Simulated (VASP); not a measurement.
# ScAl3N3 (Pm-3m) in VASP: notebook

The runs below take ScAl3N3 through relaxation of cell and atoms, with PBE.

All numbers are computed with VASP 6.6.1; they aren't measurements. Logs are shortened: lines on timing, memory, paths and dates and some standing lists are left out, and cuts for length are marked.

## 1. The cell of the first run

It takes space group Pm-3m (No. 221, cubic). Conventional cell: a = 4.603 Å, b = 4.603 Å, c = 4.603 Å, α = 90.00°, β = 90.00°, γ = 90.00°. Within 3.0 Å of Sc (site symmetry m-3m) lie 6 Al at 2.30 Å. Al (site symmetry 4/mmm) has 2 Sc at 2.30 Å and 4 N at 2.30 Å within 3.0 Å. Within 3.0 Å of N (site symmetry 4/mmm) lie 4 Al at 2.30 Å.

The cell was generated, and may not be a known phase.

## 2. Relaxation of cell and atoms, PBE

INCAR reads:

```
ALGO = Normal ; EDIFF = 1E-7
EDIFFG = -0.08 ; ENCUT = 600
GGA = PE ; GGA_COMPAT = F
IBRION = 2 ; ISIF = 3
ISMEAR = 0 ; LASPH = T
LCHARG = F ; LREAL = F
LWAVE = F ; NELM = 120
NELMIN = 4 ; NSW = 36
PREC = Accurate ; SIGMA = 0.2
```

KPOINTS reads:

```
k-points
0
Gamma
  4 4 4
```

POSCAR reads:

```
ScAl3N3
1.0
    4.6034910100      0.0000000000      0.0000000000
    0.0000000000      4.6034910100      0.0000000000
    0.0000000000      0.0000000000      4.6034910100
Sc Al N
1 3 3
Direct
    0.5000000000      0.5000000000      0.5000000000
    0.5000000000      0.5000000000      0.0000000000
    0.0000000000      0.5000000000      0.5000000000
    0.5000000000      0.0000000000      0.5000000000
    0.5000000000      0.0000000000      0.0000000000
    0.0000000000      0.5000000000      0.0000000000
    0.0000000000      0.0000000000      0.5000000000
```

Potentials or basis: VASP PAW PBE potentials, release 64 (Sc_sv, Al, N).

On the command line:

```console
> cat potpaw_PBE.64/Sc_sv/POTCAR potpaw_PBE.64/Al/POTCAR potpaw_PBE.64/N/POTCAR > POTCAR
> mpirun -np 1 vasp_std > vasp.out
```

OUTCAR:

```text
EDIFF = 1E-7
   EDIFFG = -0.08
   ENCUT = 600
   GGA = PE
   IBRION = 2
   ISIF = 3
   ISMEAR = 0
   LASPH = T
   LREAL = F
   NELM = 120
   NELMIN = 4
   NSW = 36
   PREC = Accurate

 ion  position               nearest neighbor table
   1  0.500  0.500  0.500-   2 2.30   3 2.30   4 2.30   2 2.30   4 2.30   3 2.30
   2  0.500  0.500  0.000-   1 2.30   5 2.30   6 2.30   1 2.30   5 2.30   6 2.30   3 3.26   4 3.26
                             4 3.26   4 3.26   4 3.26   3 3.26   3 3.26   3 3.26
   3  0.000  0.500  0.500-   1 2.30   6 2.30   7 2.30   6 2.30   7 2.30   1 2.30   2 3.26   4 3.26
                             4 3.26   2 3.26   2 3.26   4 3.26   2 3.26   4 3.26
   4  0.500  0.000  0.500-   1 2.30   5 2.30   7 2.30   5 2.30   1 2.30   7 2.30   2 3.26   3 3.26
                             2 3.26   3 3.26   2 3.26   3 3.26   2 3.26   3 3.26
   5  0.500  0.000  0.000-   2 2.30   4 2.30   4 2.30   2 2.30
   6  0.000  0.500  0.000-   2 2.30   3 2.30   3 2.30   2 2.30
   7  0.000  0.000  0.500-   3 2.30   4 2.30   3 2.30   4 2.30

  LATTYP: Found a simple cubic cell.
 ALAT       =     4.6034910100

  Lattice vectors:

 A1 = (   4.6034910100,   0.0000000000,   0.0000000000)
 A2 = (   0.0000000000,   4.6034910100,   0.0000000000)
 A3 = (   0.0000000000,   0.0000000000,   4.6034910100)

Analysis of symmetry for initial positions (statically):
=====================================================================
 Subroutine PRICEL returns:
 Original cell was already a primitive cell.

 Routine SETGRP: Setting up the symmetry group for a
 simple cubic supercell.

 Subroutine GETGRP returns: Found 48 space group operations
 (whereof 48 operations were pure point group operations)
 out of a pool of 48 trial point group operations.

The static configuration has the point symmetry O_h .

Analysis of symmetry for dynamics (positions and initial velocities):
=====================================================================
 Subroutine PRICEL returns:
 Original cell was already a primitive cell.

 Routine SETGRP: Setting up the symmetry group for a
 simple cubic supercell.

 Subroutine GETGRP returns: Found 48 space group operations
 (whereof 48 operations were pure point group operations)
 out of a pool of 48 trial point group operations.

The dynamic configuration has the point symmetry O_h .

 Subroutine INISYM returns: Found 48 space group operations
 (whereof 48 operations are pure point group operations),
 and found     1 'primitive' translations

----------------------------------------------------------------------------------------

                                     Primitive cell

  volume of cell :      97.5578

  direct lattice vectors                    reciprocal lattice vectors
     4.603491010  0.000000000  0.000000000     0.217226448  0.000000000  0.000000000
     0.000000000  4.603491010  0.000000000     0.000000000  0.217226448  0.000000000
     0.000000000  0.000000000  4.603491010     0.000000000  0.000000000  0.217226448

  length of vectors
     4.603491010  4.603491010  4.603491010     0.217226448  0.217226448  0.217226448

  position of ions in fractional coordinates (direct lattice)
     0.500000000  0.500000000  0.500000000
     0.500000000  0.500000000  0.000000000
     0.000000000  0.500000000  0.500000000
     0.500000000  0.000000000  0.500000000
     0.500000000  0.000000000  0.000000000
     0.000000000  0.500000000  0.000000000
     0.000000000  0.000000000  0.500000000

  ion indices of the primitive-cell ions
   primitive index   ion index
                 1           1
                 2           2
                 3           3
                 4           4
                 5           5
                 6           6
                 7           7

----------------------------------------------------------------------------------------

 KPOINTS: k-points

Automatic generation of k-mesh.
 Grid dimensions read from file:
 generate k-points for:    4    4    4

 Generating k-lattice:

  Cartesian coordinates                     Fractional coordinates (reciprocal lattice)
     0.054306612  0.000000000  0.000000000     0.250000000  0.000000000  0.000000000
     0.000000000  0.054306612  0.000000000     0.000000000  0.250000000  0.000000000
     0.000000000  0.000000000  0.054306612     0.000000000  0.000000000  0.250000000

  Length of vectors
     0.054306612  0.054306612  0.054306612

  Shift w.r.t. Gamma in fractional coordinates (k-lattice)
     0.000000000  0.000000000  0.000000000

 Subroutine IBZKPT returns following result:
 ===========================================

 Found     10 irreducible k-points:

 Following reciprocal coordinates:
            Coordinates               Weight
  0.000000  0.000000  0.000000      1.000000
  0.250000  0.000000  0.000000      6.000000
  0.500000  0.000000  0.000000      3.000000
  0.250000  0.250000  0.000000     12.000000
  0.500000  0.250000  0.000000     12.000000
  0.500000  0.500000  0.000000      3.000000
  0.250000  0.250000  0.250000      8.000000
  0.500000  0.250000  0.250000     12.000000
  0.500000  0.500000  0.250000      6.000000
  0.500000  0.500000  0.500000      1.000000
   k-points           NKPTS =     10   k-points in BZ     NKDIM =     10   number of bands    NBANDS=     21
   number of dos      NEDOS =    301   number of ions     NIONS =      7
   total plane-waves  NPLWV =  64000
   dimension x,y,z NGX =    40 NGY =   40 NGZ =   40
   dimension x,y,z NGXF=    80 NGYF=   80 NGZF=   80
   ions per type =               1   3   3
   NGX,Y,Z   is equivalent  to a cutoff of  14.45, 14.45, 14.45 a.u.
   NGXF,Y,Z  is equivalent  to a cutoff of  28.89, 28.89, 28.89 a.u.
 SYSTEM =  unknown system
   PREC   = accura    normal or accurate (medium, high low for compatibility)
   ISTART =      0    job   : 0-new  1-cont  2-samecut
   ICHARG =      2    charge: 1-file 2-atom 10-const
   ISPIN  =      1    spin polarized calculation?
   LNONCOLLINEAR =      F non collinear calculations
   LSORBIT =      F    spin-orbit coupling
   LASPH  =      T    aspherical Exc in radial PAW
   ENCUT  =  600.0 eV  44.10 Ry    6.64 a.u.   9.19  9.19  9.19*2*pi/ulx,y,z
   NELM   =    120;   NELMIN=  4; NELMDL= -5     # of ELM steps
   EDIFF  = 0.1E-06   stopping-criterion for ELM
   LREAL  =      F    real-space projection
   EDIFFG = -.8E-01   stopping-criterion for IOM
   NSW    =     36    number of steps for IOM
   IBRION =      2    ionic relax: 0-MD 1-quasi-New 2-CG
   NFREE  =      1    steps in history (QN), initial steepest desc. (CG)
   ISIF   =      3    stress and relaxation
   ISYM   =      2    0-nonsym 1-usesym 2-fastsym
   POTIM  = 0.5000    time-step for ionic-motion
   TEBEG  =    0.0;   TEEND  =   0.0 temperature during run
   PSTRESS=    0.0 pullay stress
   NELECT =      35.0000    total number of electrons
   NUPDOWN=      -1.0000    fix difference up-down
   EMIN   =  10.00;   EMAX   =-10.00  energy-range for DOS
   EFERMI =   0.00;   METHOD = LEGACY
   ISMEAR =     0;   SIGMA  =   0.20  broadening in eV -4-tet -1-fermi 0-gaus
   EFERMI_NEDOS =   21; number of points for ismear=-14 and -15
   IALGO  =     38    algorithm
   IMIX   =      4    mixing-type and parameters
     AMIX     =   0.40;   BMIX     =  1.00
     AMIX_MAG =   1.60;   BMIX_MAG =  1.00
  volume/ion in A,a.u.               =      13.94        94.05
  Fermi-wavevector in a.u.,A,eV,Ry     =   1.163260  2.198243 18.411055  1.353174
  Thomas-Fermi vector in A             =   2.299812
   LORBIT       =      0    0 simple, 1 ext, 2 COOP (PROOUT), +10 PAW based schemes
   GGA     = PE    functional components
   LHFCALC =     F    Hartree Fock is set to
   AEXX    =    0.0000 exact exchange contribution
   IVDW    =     0    specifies the selected vdW correction
   LEPSILON=     F    determine dielectric tensor
   LRPA    =     F    only Hartree local field effects (RPA)
 conjugate gradient relaxation of ions
 non-spin polarized calculation
 Gauss-broadening in eV      SIGMA  =   0.20
  energy-cutoff  :      600.00
  volume of cell :       97.56
 maximum number of plane-waves:      3294
 NGX is ok and might be reduce to    40
   NGX = 19   NGY = 19   NGZ = 19

--------------------------------------- Ionic step        1  -------------------------------------------

 number of electron      35.0000000 magnetization

 Free energy of the ion-electron system (eV)
  ---------------------------------------------------
  ext. energy  EPLUGINS =         0.00000000
  ---------------------------------------------------
  free energy    TOTEN  =       -29.53169543 eV

  energy without entropy =      -29.35215448  energy(sigma->0) =      -29.44192496

 E-fermi :   4.9026     XC(G=0): -10.2438

 val. band max:        4.8883004437   @ k =   0.5000   0.2500   0.2500
 cond. band min:       4.9657468798   @ k =   0.2500   0.2500   0.0000
 fundamental gap:      0.0774464361
 Fermi energy:         4.9026341405

 k-point     1 :       0.0000    0.0000    0.0000
  band No.  band energies     occupation
      1     -43.2562      2.00000
      2     -22.2484      2.00000
      3     -22.2484      2.00000
      4     -22.2484      2.00000
      5      -9.2283      2.00000
      6      -7.6857      2.00000
[... 13 lines left out ...]
     20       5.5696      0.00000
     21       5.5696      0.00000

 k-point     2 :       0.2500    0.0000    0.0000
  band No.  band energies     occupation
      1     -43.2554      2.00000
      2     -22.2618      2.00000
      3     -22.2482      2.00000
      4     -22.2482      2.00000
      5      -9.0138      2.00000
      6      -7.8994      2.00000
[... 268 lines left out ...]
 POSITION                                       TOTAL-FORCE (eV/Angst)
 -----------------------------------------------------------------------------------
      2.36738      2.36738      2.36738        -0.000000      0.000000      0.000000
      2.36738      2.36738      0.00000         0.000000     -0.000000      0.000000
     -0.00000      2.36738      2.36738        -0.000000      0.000000      0.000000
      2.36738     -0.00000      2.36738         0.000000      0.000000      0.000000
      2.36738      0.00000      0.00000         0.000000      0.000000      0.000000
     -0.00000      2.36738     -0.00000         0.000000      0.000000      0.000000
      0.00000     -0.00000      2.36738         0.000000      0.000000      0.000000
 -----------------------------------------------------------------------------------
    total drift:                               -0.000000      0.000000     -0.000000

  FREE ENERGIE OF THE ION-ELECTRON SYSTEM (eV)
  ---------------------------------------------------
  free  energy   TOTEN  =       -29.7283374933 eV

  energy  without entropy=      -29.5324920630  energy(sigma->0) =      -29.63041478

--------------------------------------- Ionic step        3  -------------------------------------------

 number of electron      35.0000000 magnetization

 Free energy of the ion-electron system (eV)
  ---------------------------------------------------
  ext. energy  EPLUGINS =         0.00000000
  ---------------------------------------------------
  free energy    TOTEN  =       -29.73395196 eV

  energy without entropy =      -29.53238950  energy(sigma->0) =      -29.63317073

 E-fermi :   3.9912     XC(G=0):  -9.8149

 val. band max:        3.9899659990   @ k =   0.5000   0.5000   0.2500
 cond. band min:       3.9926470478   @ k =   0.2500   0.2500   0.2500
 fundamental gap:      0.0026810488
 Fermi energy:         3.9911818388

 k-point     1 :       0.0000    0.0000    0.0000
  band No.  band energies     occupation
      1     -44.3151      2.00000
      2     -23.2348      2.00000
      3     -23.2348      2.00000
      4     -23.2348      2.00000
      5      -9.6297      2.00000
      6      -8.3829      2.00000
[... 13 lines left out ...]
     20       4.8751      0.00000
     21       4.8751      0.00000

 k-point     2 :       0.2500    0.0000    0.0000
  band No.  band energies     occupation
      1     -44.3147      2.00000
      2     -23.2431      2.00000
      3     -23.2347      2.00000
      4     -23.2347      2.00000
      5      -9.4532      2.00000
      6      -8.5503      2.00000
[... 218 lines left out ...]
 VOLUME and BASIS-vectors are now :
 -----------------------------------------------------------------------------
  energy-cutoff  :      600.00
  volume of cell :      108.18
      direct lattice vectors                 reciprocal lattice vectors
     4.764848508  0.000000000  0.000000000     0.209870261  0.000000000 -0.000000000
    -0.000000000  4.764848508 -0.000000000    -0.000000000  0.209870261  0.000000000
     0.000000000 -0.000000000  4.764848508    -0.000000000  0.000000000  0.209870261

 POSITION                                       TOTAL-FORCE (eV/Angst)
 -----------------------------------------------------------------------------------
      2.38242      2.38242      2.38242        -0.000000      0.000000      0.000000
      2.38242      2.38242      0.00000         0.000000     -0.000000      0.000000
     -0.00000      2.38242      2.38242        -0.000000      0.000000      0.000000
      2.38242     -0.00000      2.38242         0.000000      0.000000      0.000000
      2.38242      0.00000      0.00000         0.000000      0.000000      0.000000
     -0.00000      2.38242     -0.00000         0.000000      0.000000      0.000000
      0.00000     -0.00000      2.38242         0.000000      0.000000      0.000000
 -----------------------------------------------------------------------------------
    total drift:                                0.000000      0.000000     -0.000000

  FREE ENERGIE OF THE ION-ELECTRON SYSTEM (eV)
  ---------------------------------------------------
  free  energy   TOTEN  =       -29.7339519580 eV

  energy  without entropy=      -29.5323894951  energy(sigma->0) =      -29.63317073

 reached required accuracy - stopping structural energy minimisation
```

It took 2.6 min on 1 thread of Intel Xeon 8259CL, shared host; peak memory 0.26 GiB.

Results:

| Item | Value |
| --- | --- |
| Free energy | -29.7340 eV |
| Relaxed volume | 15.45 Å³/atom |
| Relaxed cell | a = 4.765 Å, b = 4.765 Å, c = 4.765 Å, α = 90.00°, β = 90.00°, γ = 90.00° |
| Space group after relaxing (to 0.1 Å) | Pm-3m (No. 221) |
| Energy gained by relaxing | 28.9 meV/atom |
| Ionic steps | 3 |
| Pressure after relaxing | -0.1 GPa |
| Band gap on the k mesh | zero (an odd number of electrons rules out a gap without spin polarisation) |

The path:
```
step  energy change (eV)  largest force (eV/Å)  pressure (GPa)  volume (Å³)
   1              0.0000                0.0000            6.79        97.56
   2             -0.1966                0.0000            0.97       106.14
   3             -0.2023                0.0000           -0.07       108.18
```

Final structure:
```
CELL_PARAMETERS angstrom
4.76485 0.00000 0.00000
0.00000 4.76485 0.00000
0.00000 0.00000 4.76485
ATOMIC_POSITIONS crystal
Sc 0.50000 0.50000 0.50000
Al 0.50000 0.50000 0.00000
Al 0.00000 0.50000 0.50000
Al 0.50000 0.00000 0.50000
N 0.50000 0.00000 0.00000
N 0.00000 0.50000 0.00000
N 0.00000 0.00000 0.50000
```

Levels at points of the mesh, in eV from the Fermi level:
| k point | band 13 | band 14 | band 15 | band 16 | band 17 | band 18 | band 19 | band 20 | band 21 |
| --- | --- | --- | --- | --- | --- | --- | --- | --- | --- |
| (0.00, 0.00, 0.00) | -2.36 | -2.36 | -2.31 | -2.31 | -0.03 | -0.03 | -0.03 | 0.88 | 0.88 |
| (0.50, 0.00, 0.00) | -3.13 | -1.60 | -0.64 | -0.60 | -0.26 | -0.26 | 0.53 | 0.82 | 0.97 |
| (0.50, 0.50, 0.00) | -1.88 | -1.59 | -1.04 | -0.73 | 0.27 | 0.55 | 1.07 | 1.07 | 1.41 |
| (0.50, 0.50, 0.50) | -1.20 | -1.20 | -1.20 | -0.06 | -0.06 | 0.33 | 0.33 | 0.51 | 0.51 |

## 3. Relaxation of cell and atoms, PBE

This run uses another cell than the first one, of 14.05 Å³/atom.

INCAR is that of step 2.

KPOINTS is that of step 2.

POSCAR reads:

```
ScAl3N3
1.0
    4.6161869600      0.0000000000      0.0000000000
    0.0000000000      4.6161869600      0.0000000000
    0.0000000000      0.0000000000      4.6161869600
Sc Al N
1 3 3
Direct
    0.0000000000      0.0000000000      0.0000000000
    0.0000000000      0.5000000000      0.5000000000
    0.5000000000      0.0000000000      0.5000000000
    0.5000000000      0.5000000000      0.0000000000
    0.5000000000      0.0000000000      0.0000000000
    0.0000000000      0.5000000000      0.0000000000
    0.0000000000      0.0000000000      0.5000000000
```

Potentials or basis: VASP PAW PBE potentials, release 64 (Sc_sv, Al, N).

On the command line:

```console
> cat potpaw_PBE.64/Sc_sv/POTCAR potpaw_PBE.64/Al/POTCAR potpaw_PBE.64/N/POTCAR > POTCAR
> mpirun -np 1 vasp_std > vasp.out
```

It took 2.9 min on 1 thread of Intel Xeon 8259CL, shared host; peak memory 0.26 GiB.

The run converged. Its results:

| Quantity | Value |
| --- | --- |
| Free energy | -47.6986 eV |
| Relaxed volume | 11.25 Å³/atom |
| Relaxed cell | a = 4.286 Å, b = 4.286 Å, c = 4.286 Å, α = 90.00°, β = 90.00°, γ = 90.00° |
| Space group after relaxing (to 0.1 Å) | Pm-3m (No. 221) |
| Energy gained by relaxing | 233.4 meV/atom |
| Ionic steps | 3 |
| Pressure after relaxing | 0.2 GPa |
| Band gap on the k mesh | zero (an odd number of electrons rules out a gap without spin polarisation) |

Step by step:
```tsv
step	energy change (eV)	largest force (eV/Å)	pressure (GPa)	volume (Å³)
1	0.0000	0.0000	-22.41	98.37
2	-1.3995	0.0000	13.33	72.96
3	-1.6341	0.0000	0.24	78.74
```

Final structure:
```yaml
crystal:
  lattice:
    - [4.28608, 0.00000, 0.00000]
    - [0.00000, 4.28608, 0.00000]
    - [0.00000, 0.00000, 4.28608]
  atoms:
    - { symbol: Sc, position: [0.00000, 0.00000, 0.00000] }
    - { symbol: Al, position: [0.00000, 0.50000, 0.50000] }
    - { symbol: Al, position: [0.50000, 0.00000, 0.50000] }
    - { symbol: Al, position: [0.50000, 0.50000, 0.00000] }
    - { symbol: N, position: [0.50000, 0.00000, 0.00000] }
    - { symbol: N, position: [0.00000, 0.50000, 0.00000] }
    - { symbol: N, position: [0.00000, 0.00000, 0.50000] }
```

Levels at points of the mesh, in eV from the Fermi level:
```csv
k point,band 15,band 16,band 17,band 18,band 19,band 20
"(0.00, 0.00, 0.00)",-2.63,-2.63,-2.63,0.02,0.02,0.02
"(0.50, 0.00, 0.00)",-2.97,-2.97,-1.63,-1.49,0.37,1.39
"(0.50, 0.50, 0.00)",-3.80,-3.65,-2.52,-0.45,1.29,1.29
"(0.50, 0.50, 0.50)",-3.61,-3.61,-3.61,2.39,2.39,2.39
```

Caveat: the volume moved by over 15 % at a fixed basis, so the end points are rough.

(Part 1 of 2 ends here.)

The gap in the log of VASP goes by the Fermi energy; the results here count the filled bands.